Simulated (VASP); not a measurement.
# Si (P6_3/mmc) in VASP: single point with LDA

Aim: the single point of Si with LDA.

Everything below comes from runs of VASP 6.6.1. Logs are shortened: lines on timing, memory, paths and dates and some standing lists are left out, and cuts for length are marked.

**1. The cell of the first run**

It takes space group P6_3/mmc (No. 194, hexagonal). Conventional cell: a = 2.623 Å, b = 2.623 Å, c = 4.655 Å, α = 90.00°, β = 90.00°, γ = 120.00°. Si (site symmetry -6m2) has 12 Si at 2.62 to 2.78 Å within 3.5 Å.

This isn't the form of Si at room conditions, which is diamond.

**2. Single point, LDA**

INCAR

```
SYSTEM = Si
ALGO = Normal
EDIFF = 1E-6
ENCUT = 500
GGA_COMPAT = .FALSE.
ISIF = 2
ISMEAR = 0
LASPH = .TRUE.
LCHARG = .FALSE.
LREAL = .FALSE.
LWAVE = .FALSE.
NBANDS = 11
NELM = 120
PREC = Accurate
SIGMA = 0.15
```

KPOINTS

```
k-points
0
G
  30 30 15
  0 0 0
```

POSCAR

```
Si
1.0
    2.6225768043      0.0000000000      0.0000000000
   -1.3112884022      2.2712181359      0.0000000000
    0.0000000000      0.0000000000      4.6552535355
Si
2
Direct
    0.3333333333      0.6666666667      0.2500000000
    0.6666666667      0.3333333333      0.7500000000
```

Potentials or basis: VASP PAW LDA potentials, release 64 (Si).

Command:

```
$ cat potpaw_LDA.64/Si/POTCAR > POTCAR
$ mpirun -np 1 vasp_std > vasp.out
```

OUTCAR:

```text
SYSTEM = Si
   EDIFF = 1E-6
   ENCUT = 500
   ISIF = 2
   ISMEAR = 0
   LASPH = .TRUE.
   LREAL = .FALSE.
   NELM = 120
   PREC = Accurate

 ion  position               nearest neighbor table
   1  0.333  0.667  0.250-   2 2.78   2 2.78   2 2.78   2 2.78   2 2.78   2 2.78
   2  0.667  0.333  0.750-   1 2.78   1 2.78   1 2.78   1 2.78   1 2.78   1 2.78

  LATTYP: Found a hexagonal cell.
 ALAT       =     2.6225768043
 C/A-ratio  =     1.7750685234

  Lattice vectors:

 A1 = (   2.6225768043,   0.0000000000,   0.0000000000)
 A2 = (  -1.3112884022,   2.2712181359,   0.0000000000)
 A3 = (   0.0000000000,   0.0000000000,   4.6552535355)

Analysis of symmetry for initial positions (statically):
=====================================================================
 Subroutine PRICEL returns:
 Original cell was already a primitive cell.

 Routine SETGRP: Setting up the symmetry group for a
 hexagonal supercell.

 Subroutine GETGRP returns: Found 24 space group operations
 (whereof 12 operations were pure point group operations)
 out of a pool of 24 trial point group operations.

The static configuration has the point symmetry D_3d.
 The point group associated with its full space group is D_6h.

Analysis of symmetry for dynamics (positions and initial velocities):
=====================================================================
 Subroutine PRICEL returns:
 Original cell was already a primitive cell.

 Routine SETGRP: Setting up the symmetry group for a
 hexagonal supercell.

 Subroutine GETGRP returns: Found 24 space group operations
 (whereof 12 operations were pure point group operations)
 out of a pool of 24 trial point group operations.

The dynamic configuration has the point symmetry D_3d.
 The point group associated with its full space group is D_6h.

 Subroutine INISYM returns: Found 24 space group operations
 (whereof 12 operations are pure point group operations),
 and found     1 'primitive' translations

----------------------------------------------------------------------------------------

                                     Primitive cell

  volume of cell :      27.7288

  direct lattice vectors                    reciprocal lattice vectors
     2.622576804  0.000000000  0.000000000     0.381304371  0.220146182  0.000000000
    -1.311288402  2.271218136  0.000000000     0.000000000  0.440292363  0.000000000
     0.000000000  0.000000000  4.655253535     0.000000000  0.000000000  0.214811071

  length of vectors
     2.622576804  2.622576804  4.655253535     0.440292363  0.440292363  0.214811071

  position of ions in fractional coordinates (direct lattice)
     0.333333333  0.666666667  0.250000000
     0.666666667  0.333333333  0.750000000

  ion indices of the primitive-cell ions
   primitive index   ion index
                 1           1
                 2           2

----------------------------------------------------------------------------------------

 KPOINTS: k-points

Automatic generation of k-mesh.
 Grid dimensions read from file:
 generate k-points for:   30   30   15

 Generating k-lattice:

  Cartesian coordinates                     Fractional coordinates (reciprocal lattice)
     0.012710146  0.007338206  0.000000000     0.033333333  0.000000000  0.000000000
     0.000000000  0.014676412  0.000000000     0.000000000  0.033333333  0.000000000
     0.000000000  0.000000000  0.014320738     0.000000000  0.000000000  0.066666667

  Length of vectors
     0.014676412  0.014676412  0.014320738

  Shift w.r.t. Gamma in fractional coordinates (k-lattice)
     0.000000000  0.000000000  0.000000000

 Subroutine IBZKPT returns following result:
 ===========================================

 Found    728 irreducible k-points:

 Following reciprocal coordinates:
            Coordinates               Weight
  0.000000  0.000000  0.000000      1.000000
  0.033333 -0.000000  0.000000      6.000000
  0.066667 -0.000000  0.000000      6.000000
  0.100000 -0.000000  0.000000      6.000000
  0.133333 -0.000000  0.000000      6.000000
  0.166667 -0.000000  0.000000      6.000000
[... 16 lines left out ...]
  0.233333  0.033333  0.000000     12.000000
  0.266667  0.033333  0.000000     12.000000
 [... further k-points ...]
   k-points           NKPTS =    728   k-points in BZ     NKDIM =    728   number of bands    NBANDS=     11
   number of dos      NEDOS =    301   number of ions     NIONS =      2
   total plane-waves  NPLWV =  14400
   dimension x,y,z NGX =    20 NGY =   20 NGZ =   36
   dimension x,y,z NGXF=    40 NGYF=   40 NGZF=   72
   ions per type =               2
   NGX,Y,Z   is equivalent  to a cutoff of  12.68, 12.68, 12.86 a.u.
   NGXF,Y,Z  is equivalent  to a cutoff of  25.36, 25.36, 25.71 a.u.
 SYSTEM =  Si
   PREC   = accura    normal or accurate (medium, high low for compatibility)
   ISTART =      0    job   : 0-new  1-cont  2-samecut
   ICHARG =      2    charge: 1-file 2-atom 10-const
   ISPIN  =      1    spin polarized calculation?
   LNONCOLLINEAR =      F non collinear calculations
   LSORBIT =      F    spin-orbit coupling
   LASPH  =      T    aspherical Exc in radial PAW
   ENCUT  =  500.0 eV  36.75 Ry    6.06 a.u.   4.78  4.78  8.49*2*pi/ulx,y,z
   NELM   =    120;   NELMIN=  2; NELMDL= -5     # of ELM steps
   EDIFF  = 0.1E-05   stopping-criterion for ELM
   LREAL  =      F    real-space projection
   EDIFFG = 0.1E-04   stopping-criterion for IOM
   NSW    =      0    number of steps for IOM
   IBRION =     -1    ionic relax: 0-MD 1-quasi-New 2-CG
   NFREE  =      0    steps in history (QN), initial steepest desc. (CG)
   ISIF   =      2    stress and relaxation
   ISYM   =      2    0-nonsym 1-usesym 2-fastsym
   POTIM  = 0.5000    time-step for ionic-motion
   TEBEG  =    0.0;   TEEND  =   0.0 temperature during run
   PSTRESS=    0.0 pullay stress
   NELECT =       8.0000    total number of electrons
   NUPDOWN=      -1.0000    fix difference up-down
   EMIN   =  10.00;   EMAX   =-10.00  energy-range for DOS
   EFERMI =   0.00;   METHOD = LEGACY
   ISMEAR =     0;   SIGMA  =   0.15  broadening in eV -4-tet -1-fermi 0-gaus
   EFERMI_NEDOS =   21; number of points for ismear=-14 and -15
   IALGO  =     38    algorithm
   IMIX   =      4    mixing-type and parameters
     AMIX     =   0.40;   BMIX     =  1.00
     AMIX_MAG =   1.60;   BMIX_MAG =  1.00
  volume/ion in A,a.u.               =      13.86        93.56
  Fermi-wavevector in a.u.,A,eV,Ry     =   1.081753  2.044216 15.921389  1.170189
  Thomas-Fermi vector in A             =   2.217777
   LORBIT       =      0    0 simple, 1 ext, 2 COOP (PROOUT), +10 PAW based schemes
   GGA     = CA    functional components
   LHFCALC =     F    Hartree Fock is set to
   AEXX    =    0.0000 exact exchange contribution
   IVDW    =     0    specifies the selected vdW correction
   LEPSILON=     F    determine dielectric tensor
   LRPA    =     F    only Hartree local field effects (RPA)
 non-spin polarized calculation
 Gauss-broadening in eV      SIGMA  =   0.15
  energy-cutoff  :      500.00
  volume of cell :       27.73
 maximum number of plane-waves:       717
 NGX is ok and might be reduce to    20

 number of electron       8.0000000 magnetization

 Free energy of the ion-electron system (eV)
  ---------------------------------------------------
  ext. energy  EPLUGINS =         0.00000000
  ---------------------------------------------------
  free energy    TOTEN  =       -11.08027510 eV

  energy without entropy =      -11.07143026  energy(sigma->0) =      -11.07585268

 E-fermi :  10.7033     XC(G=0): -11.4328

 val. band max:       10.6966237670   @ k =   0.3333   0.2333   0.3333
 cond. band min:      10.7077003657   @ k =   0.2333   0.1000   0.4000
 fundamental gap:      0.0110765987
 Fermi energy:        10.7032886277

 k-point     1 :       0.0000    0.0000    0.0000
  band No.  band energies     occupation
      1      -4.1030      2.00000
      2       1.8084      2.00000
      3       3.1959      2.00000
      4      20.0415      0.00000
      5      20.5370      0.00000
      6      20.5370      0.00000
      7      20.7740      0.00000
      8      21.6514      0.00000
      9      21.6514      0.00000
     10      24.9291      0.00000
     11      24.9875      0.00000

 k-point     2 :       0.0333   -0.0000    0.0000
  band No.  band energies     occupation
      1      -4.0717      2.00000
      2       1.8392      2.00000
      3       3.2255      2.00000
      4      19.8634      0.00000
      5      20.0525      0.00000
      6      20.1556      0.00000
      7      20.6854      0.00000
      8      21.9863      0.00000
      9      22.0534      0.00000
     10      24.3340      0.00000
     11      24.5614      0.00000

 k-point     3 :       0.0667   -0.0000    0.0000
  band No.  band energies     occupation
      1      -3.9780      2.00000
      2       1.9315      2.00000
      3       3.3144      2.00000
      4      18.6310      0.00000
      5      19.5205      0.00000
      6      20.0809      0.00000
      7      20.5154      0.00000
      8      22.2582      0.00000
      9      22.6668      0.00000
     10      23.2839      0.00000
     11      24.1166      0.00000
[... 267 lines left out ...]
 k-point    23 :       0.2333    0.0333    0.0000
  band No.  band energies     occupation
      1      -2.3298      2.00000
      2       3.5474      2.00000
      3       4.8805      2.00000
      4      11.1629      0.00001
      5      15.9960      0.00000
      6      16.4139      0.00000
      7      17.8848      0.00000
      8      19.2331      0.00000
      9      20.5506      0.00000
     10      21.9825      0.00000
     11      23.1456      0.00000

 k-point    24 :       0.2667    0.0333    0.0000
  band No.  band energies     occupation
      1      -1.8350      2.00000
      2       4.0292      2.00000
      3       5.3510      2.00000
      4       9.8956      2.00000
      5      15.2232      0.00000
      6      15.6386      0.00000
      7      16.7571      0.00000
      8      18.8866      0.00000
      9      20.2142      0.00000
     10      22.0723      0.00000
     11      23.1853      0.00000

 [... further k-points ...]

------------------------ aborting loop because EDIFF is reached ----------------------------------------

  FORCE on cell =-STRESS in cart. coord.  units (eV):
  Direction    XX          YY          ZZ          XY          YZ          ZX
  --------------------------------------------------------------------------------------
  -------------------------------------------------------------------------------------
  Total        0.1754071      0.1754071     -0.3324697     -0.0000000      0.0000000      0.0000000
  in kB       10.1350814     10.1350814    -19.2102151     -0.0000000      0.0000000      0.0000000
  external PRESSURE =       0.3533159 kB  Pullay stress =       0.0000000 kB

 VOLUME and BASIS-vectors are now :
 -----------------------------------------------------------------------------
  energy-cutoff  :      500.00
  volume of cell :       27.73
      direct lattice vectors                 reciprocal lattice vectors
     2.622576804  0.000000000  0.000000000     0.381304371  0.220146182  0.000000000
    -1.311288402  2.271218136  0.000000000     0.000000000  0.440292363  0.000000000
     0.000000000  0.000000000  4.655253535     0.000000000  0.000000000  0.214811071

 POSITION                                       TOTAL-FORCE (eV/Angst)
 -----------------------------------------------------------------------------------
     -0.00000      1.51415      1.16381        -0.000000      0.000000      0.000000
      1.31129      0.75707      3.49144         0.000000     -0.000000      0.000000
 -----------------------------------------------------------------------------------
    total drift:                                0.000000     -0.000000      0.000000

  FREE ENERGIE OF THE ION-ELECTRON SYSTEM (eV)
  ---------------------------------------------------
  free  energy   TOTEN  =       -11.0802750963 eV

  energy  without entropy=      -11.0714302560  energy(sigma->0) =      -11.07585268
```

It took 2.3 min on 1 thread of Intel Xeon 8259CL, shared host; peak memory 0.26 GiB.

What came out:

```
Free energy            : -11.0803 eV
Pressure               : 0.0 GPa
Band gap on the k mesh : zero (bands 4 and 5 overlap by 13.17 eV)
```

Stress tensor (GPa, compression positive):
```
 1.01  0.00  0.00
 0.00  1.01  0.00
 0.00  0.00 -1.92
```
